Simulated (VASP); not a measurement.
# Al2SiF2 (Pmmm) in VASP: single point with PBE

Aim: the single point of Al2SiF2 with PBE.

All numbers are computed with VASP 6.6.1; they aren't measurements. Logs are shortened: lines on timing, memory, paths and dates and some standing lists are left out, and cuts for length are marked.

## Step 1: The cell of the first run

It takes space group Pmmm (No. 47, orthorhombic). The conventional cell has a = 3.865 Å, b = 5.301 Å, c = 5.748 Å, α = 90.00°, β = 90.00°, γ = 90.00°. Al (site symmetry mm2) has 2 F at 1.86 Å and 2 Si at 2.41 Å within 2.5 Å. Within 3.2 Å of Si (site symmetry mmm) lie 4 Al at 2.41 Å. Within 2.5 Å of F (site symmetry m2m) lie 2 Al at 1.86 Å and 1 F at 2.35 Å.

The cell was generated, and may not be a known phase.

## Step 2: Single point, PBE

Contents of INCAR:

```
PREC     = Accurate       # precision mode
ENCUT    = 600            # plane-wave cutoff, eV
EDIFF    = 1E-6           # SCF threshold, eV
ISMEAR   = 0              # smearing method
SIGMA    = 0.1            # smearing width, eV
LREAL    = False          # projectors in reciprocal space
LASPH    = True           # aspherical terms in the spheres
NELM     = 120            # most SCF steps
ALGO     = Normal         # electronic algorithm
ISIF     = 2              # what is computed and relaxed
LWAVE    = False          # write WAVECAR
LCHARG   = False          # write CHGCAR
GGA      = PE             # functional
NBANDS   = 20             # bands
GGA_COMPAT= False
```

Contents of KPOINTS:

```
Automatic mesh
0
Gamma
  4 4 4
```

Contents of POSCAR:

```
Al2SiF2
1.0
    3.8653701424      0.0000000000      0.0000000000
    0.0000000000      5.3012081991      0.0000000000
    0.0000000000      0.0000000000      5.7484500889
Al Si F
2 1 2
Direct
    0.5000000000      0.5000000000      0.2504541522
    0.5000000000      0.5000000000      0.7495458478
    0.0000000000      0.5000000000      0.5000000000
    0.5000000000      0.7216372364      0.0000000000
    0.5000000000      0.2783627636      0.0000000000
```

Potentials or basis: VASP PAW PBE potentials, release 64 (Al, Si, F).

The run is started by

```sh
> cat potpaw_PBE.64/Al/POTCAR potpaw_PBE.64/Si/POTCAR potpaw_PBE.64/F/POTCAR > POTCAR
> mpirun -np 1 vasp_std > vasp.out
```

OUTCAR:

```text
PREC = Accurate
   ENCUT = 600
   EDIFF = 1E-6
   ISMEAR = 0
   LREAL = False
   LASPH = True
   NELM = 120
   ISIF = 2
   GGA = PE

 ion  position               nearest neighbor table
   1  0.500  0.500  0.250-   4 1.86   5 1.86   3 2.41   3 2.41   2 2.87   2 2.88
   2  0.500  0.500  0.750-   4 1.86   5 1.86   3 2.41   3 2.41   1 2.87   1 2.88
   3  0.000  0.500  0.500-   1 2.41   2 2.41   1 2.41   2 2.41
   4  0.500  0.722  0.000-   1 1.86   2 1.86
   5  0.500  0.278  0.000-   1 1.86   2 1.86

  LATTYP: Found a simple orthorhombic cell.
 ALAT       =     3.8653701424
 B/A-ratio  =     1.3714619826
 C/A-ratio  =     1.4871667854

  Lattice vectors:

 A1 = (   3.8653701424,   0.0000000000,   0.0000000000)
 A2 = (   0.0000000000,   5.3012081991,   0.0000000000)
 A3 = (   0.0000000000,   0.0000000000,   5.7484500889)

Analysis of symmetry for initial positions (statically):
=====================================================================
 Subroutine PRICEL returns:
 Original cell was already a primitive cell.

 Routine SETGRP: Setting up the symmetry group for a
 simple orthorhombic supercell.

 Subroutine GETGRP returns: Found  8 space group operations
 (whereof  8 operations were pure point group operations)
 out of a pool of  8 trial point group operations.

The static configuration has the point symmetry D_2h.

Analysis of symmetry for dynamics (positions and initial velocities):
=====================================================================
 Subroutine PRICEL returns:
 Original cell was already a primitive cell.

 Routine SETGRP: Setting up the symmetry group for a
 simple orthorhombic supercell.

 Subroutine GETGRP returns: Found  8 space group operations
 (whereof  8 operations were pure point group operations)
 out of a pool of  8 trial point group operations.

The dynamic configuration has the point symmetry D_2h.

 Subroutine INISYM returns: Found  8 space group operations
 (whereof  8 operations are pure point group operations),
 and found     1 'primitive' translations

----------------------------------------------------------------------------------------

                                     Primitive cell

  volume of cell :     117.7922

  direct lattice vectors                    reciprocal lattice vectors
     3.865370142  0.000000000  0.000000000     0.258707436  0.000000000  0.000000000
     0.000000000  5.301208199  0.000000000     0.000000000  0.188636243  0.000000000
     0.000000000  0.000000000  5.748450089     0.000000000  0.000000000  0.173959934

  length of vectors
     3.865370142  5.301208199  5.748450089     0.258707436  0.188636243  0.173959934

  position of ions in fractional coordinates (direct lattice)
     0.500000000  0.500000000  0.250454152
     0.500000000  0.500000000  0.749545848
     0.000000000  0.500000000  0.500000000
     0.500000000  0.721637236  0.000000000
     0.500000000  0.278362764  0.000000000

  ion indices of the primitive-cell ions
   primitive index   ion index
                 1           1
                 2           2
                 3           3
                 4           4
                 5           5

----------------------------------------------------------------------------------------

 KPOINTS: Automatic mesh

Automatic generation of k-mesh.
 Grid dimensions read from file:
 generate k-points for:    4    4    4

 Generating k-lattice:

  Cartesian coordinates                     Fractional coordinates (reciprocal lattice)
     0.064676859  0.000000000  0.000000000     0.250000000  0.000000000  0.000000000
     0.000000000  0.047159061  0.000000000     0.000000000  0.250000000  0.000000000
     0.000000000  0.000000000  0.043489984     0.000000000  0.000000000  0.250000000

  Length of vectors
     0.064676859  0.047159061  0.043489984

  Shift w.r.t. Gamma in fractional coordinates (k-lattice)
     0.000000000  0.000000000  0.000000000

 Subroutine IBZKPT returns following result:
 ===========================================

 Found     27 irreducible k-points:

 Following reciprocal coordinates:
            Coordinates               Weight
  0.000000  0.000000  0.000000      1.000000
  0.250000  0.000000  0.000000      2.000000
  0.500000  0.000000  0.000000      1.000000
  0.000000  0.250000  0.000000      2.000000
  0.250000  0.250000  0.000000      4.000000
  0.500000  0.250000  0.000000      2.000000
[... 16 lines left out ...]
  0.250000  0.250000  0.500000      4.000000
  0.500000  0.250000  0.500000      2.000000
 [... further k-points ...]
   k-points           NKPTS =     27   k-points in BZ     NKDIM =     27   number of bands    NBANDS=     20
   number of dos      NEDOS =    301   number of ions     NIONS =      5
   total plane-waves  NPLWV =  64512
   dimension x,y,z NGX =    32 NGY =   42 NGZ =   48
   dimension x,y,z NGXF=    64 NGYF=   84 NGZF=   96
   ions per type =               2   1   2
   NGX,Y,Z   is equivalent  to a cutoff of  13.76, 13.17, 13.88 a.u.
   NGXF,Y,Z  is equivalent  to a cutoff of  27.53, 26.34, 27.76 a.u.
 SYSTEM =  unknown system
   PREC   = accura    normal or accurate (medium, high low for compatibility)
   ISTART =      0    job   : 0-new  1-cont  2-samecut
   ICHARG =      2    charge: 1-file 2-atom 10-const
   ISPIN  =      1    spin polarized calculation?
   LNONCOLLINEAR =      F non collinear calculations
   LSORBIT =      F    spin-orbit coupling
   LASPH  =      T    aspherical Exc in radial PAW
   ENCUT  =  600.0 eV  44.10 Ry    6.64 a.u.   7.72 10.59 11.48*2*pi/ulx,y,z
   NELM   =    120;   NELMIN=  2; NELMDL= -5     # of ELM steps
   EDIFF  = 0.1E-05   stopping-criterion for ELM
   LREAL  =      F    real-space projection
   EDIFFG = 0.1E-04   stopping-criterion for IOM
   NSW    =      0    number of steps for IOM
   IBRION =     -1    ionic relax: 0-MD 1-quasi-New 2-CG
   NFREE  =      0    steps in history (QN), initial steepest desc. (CG)
   ISIF   =      2    stress and relaxation
   ISYM   =      2    0-nonsym 1-usesym 2-fastsym
   POTIM  = 0.5000    time-step for ionic-motion
   TEBEG  =    0.0;   TEEND  =   0.0 temperature during run
   PSTRESS=    0.0 pullay stress
   NELECT =      24.0000    total number of electrons
   NUPDOWN=      -1.0000    fix difference up-down
   EMIN   =  10.00;   EMAX   =-10.00  energy-range for DOS
   EFERMI =   0.00;   METHOD = LEGACY
   ISMEAR =     0;   SIGMA  =   0.10  broadening in eV -4-tet -1-fermi 0-gaus
   EFERMI_NEDOS =   21; number of points for ismear=-14 and -15
   IALGO  =     38    algorithm
   IMIX   =      4    mixing-type and parameters
     AMIX     =   0.40;   BMIX     =  1.00
     AMIX_MAG =   1.60;   BMIX_MAG =  1.00
  volume/ion in A,a.u.               =      23.56       158.98
  Fermi-wavevector in a.u.,A,eV,Ry     =   0.963325  1.820421 12.626149  0.927996
  Thomas-Fermi vector in A             =   2.092861
   LORBIT       =      0    0 simple, 1 ext, 2 COOP (PROOUT), +10 PAW based schemes
   GGA     = PE    functional components
   LHFCALC =     F    Hartree Fock is set to
   AEXX    =    0.0000 exact exchange contribution
   IVDW    =     0    specifies the selected vdW correction
   LEPSILON=     F    determine dielectric tensor
   LRPA    =     F    only Hartree local field effects (RPA)
 non-spin polarized calculation
 Gauss-broadening in eV      SIGMA  =   0.10
  energy-cutoff  :      600.00
  volume of cell :      117.79
 maximum number of plane-waves:      3969
 NGX is ok and might be reduce to    32

 number of electron      23.9999979 magnetization

 Free energy of the ion-electron system (eV)
  ---------------------------------------------------
  ext. energy  EPLUGINS =         0.00000000
  ---------------------------------------------------
  free energy    TOTEN  =       -23.46069944 eV

  energy without entropy =      -23.45835604  energy(sigma->0) =      -23.45952774

 E-fermi :   2.0496     XC(G=0):  -7.2891

 val. band max:        1.9652703018   @ k =   0.5000   0.5000   0.0000
 cond. band min:       2.1560373661   @ k =   0.5000   0.2500   0.5000
 fundamental gap:      0.1907670643
 Fermi energy:         2.0495940684

 k-point     1 :       0.0000    0.0000    0.0000
  band No.  band energies     occupation
      1     -24.3540      2.00000
      2     -23.6261      2.00000
      3      -7.5568      2.00000
      4      -7.0810      2.00000
      5      -6.5884      2.00000
      6      -6.0311      2.00000
[... 12 lines left out ...]
     19       9.0123      0.00000
     20      10.1067      0.00000

 k-point     2 :       0.2500    0.0000    0.0000
  band No.  band energies     occupation
      1     -24.3474      2.00000
      2     -23.6221      2.00000
      3      -7.1831      2.00000
      4      -7.0011      2.00000
      5      -6.4607      2.00000
      6      -6.0147      2.00000
[... 12 lines left out ...]
     19       8.4620      0.00000
     20       9.7591      0.00000

 k-point     3 :       0.5000    0.0000    0.0000
  band No.  band energies     occupation
      1     -24.3408      2.00000
      2     -23.6182      2.00000
      3      -6.9187      2.00000
      4      -6.8524      2.00000
      5      -6.1456      2.00000
      6      -5.9982      2.00000
[... 12 lines left out ...]
     19       8.3710      0.00000
     20       8.7059      0.00000

 k-point     4 :       0.0000    0.2500    0.0000
  band No.  band energies     occupation
      1     -24.3352      2.00000
      2     -23.6488      2.00000
      3      -7.5163      2.00000
      4      -7.0496      2.00000
      5      -6.4361      2.00000
      6      -6.0690      2.00000
[... 429 lines left out ...]
 k-point    23 :       0.2500    0.2500    0.5000
  band No.  band energies     occupation
      1     -24.3281      2.00000
      2     -23.6447      2.00000
      3      -7.6462      2.00000
      4      -6.6961      2.00000
      5      -6.0767      2.00000
      6      -5.7449      2.00000
[... 12 lines left out ...]
     19       7.5570      0.00000
     20       9.5381      0.00000

 k-point    24 :       0.5000    0.2500    0.5000
  band No.  band energies     occupation
      1     -24.3217      2.00000
      2     -23.6405      2.00000
      3      -7.1231      2.00000
      4      -6.6512      2.00000
      5      -6.0511      2.00000
      6      -5.5542      2.00000
[... 12 lines left out ...]
     19       8.6009      0.00000
     20       8.9179      0.00000

 [... further k-points ...]
[... 5 lines left out ...]
  --------------------------------------------------------------------------------------
  -------------------------------------------------------------------------------------
  Total        0.5361002      0.1390382      1.0936268      0.0000000      0.0000000      0.0000000
  in kB        7.2918852      1.8911595     14.8752063      0.0000000      0.0000000      0.0000000
  external PRESSURE =       8.0194170 kB  Pullay stress =       0.0000000 kB

 VOLUME and BASIS-vectors are now :
 -----------------------------------------------------------------------------
  energy-cutoff  :      600.00
  volume of cell :      117.79
      direct lattice vectors                 reciprocal lattice vectors
     3.865370142  0.000000000  0.000000000     0.258707436  0.000000000  0.000000000
     0.000000000  5.301208199  0.000000000     0.000000000  0.188636243  0.000000000
     0.000000000  0.000000000  5.748450089     0.000000000  0.000000000  0.173959934

 POSITION                                       TOTAL-FORCE (eV/Angst)
 -----------------------------------------------------------------------------------
      1.93269      2.65060      1.43972        -0.000000     -0.000000     -0.226470
      1.93269      2.65060      4.30873         0.000000     -0.000000      0.226470
      0.00000      2.65060      2.87423         0.000000      0.000000      0.000000
      1.93269      3.82555      0.00000         0.000000      0.011766     -0.000000
      1.93269      1.47566      0.00000         0.000000     -0.011766      0.000000
 -----------------------------------------------------------------------------------
    total drift:                                0.000000      0.000000     -0.000000

  FREE ENERGIE OF THE ION-ELECTRON SYSTEM (eV)
  ---------------------------------------------------
  free  energy   TOTEN  =       -23.4606994424 eV

  energy  without entropy=      -23.4583560402  energy(sigma->0) =      -23.45952774
```

It took 52 s on 1 thread of Intel Xeon 8481C, shared host; peak memory 0.27 GiB.

What came out:

* Free energy: -23.4607 eV
* Pressure: 0.8 GPa
* Largest force: 0.226 eV/Å
* Band gap on the k mesh: zero (bands 12 and 13 overlap by 0.50 eV)

Forces in eV/Å, atoms in the order of the input:
```
Al   0.000  0.000 -0.226
Al   0.000  0.000  0.226
Si   0.000  0.000  0.000
F    0.000  0.012  0.000
F    0.000 -0.012  0.000
```

Levels at points of the mesh, in eV from the Fermi level:
| k point | band 10 | band 11 | band 12 | band 13 | band 14 | band 15 |
| --- | --- | --- | --- | --- | --- | --- |
| (0.00, 0.00, 0.00) | -3.03 | -1.36 | -1.32 | 0.97 | 1.81 | 3.48 |
| (0.50, 0.00, 0.00) | -5.97 | -2.39 | 0.35 | 0.47 | 1.62 | 3.28 |
| (0.00, 0.50, 0.00) | -3.00 | -2.04 | -1.30 | 1.22 | 2.14 | 3.56 |
| (0.50, 0.50, 0.00) | -6.22 | -2.35 | -0.08 | 0.39 | 0.85 | 3.32 |
| (0.00, 0.00, 0.50) | -4.07 | -1.43 | -1.02 | 1.71 | 3.28 | 3.45 |
| (0.50, 0.00, 0.50) | -5.73 | -2.17 | -0.84 | 0.40 | 2.16 | 4.85 |
| (0.00, 0.50, 0.50) | -3.93 | -1.65 | -1.40 | 1.77 | 2.19 | 3.72 |
| (0.50, 0.50, 0.50) | -5.70 | -2.14 | -0.67 | -0.15 | 1.41 | 4.38 |

Caveat: the k points lie up to 0.41 Å⁻¹ apart; semilocal functionals underestimate gaps, and a narrow one can read as zero.

The gap in the log of VASP goes by the Fermi energy; the results here count the filled bands.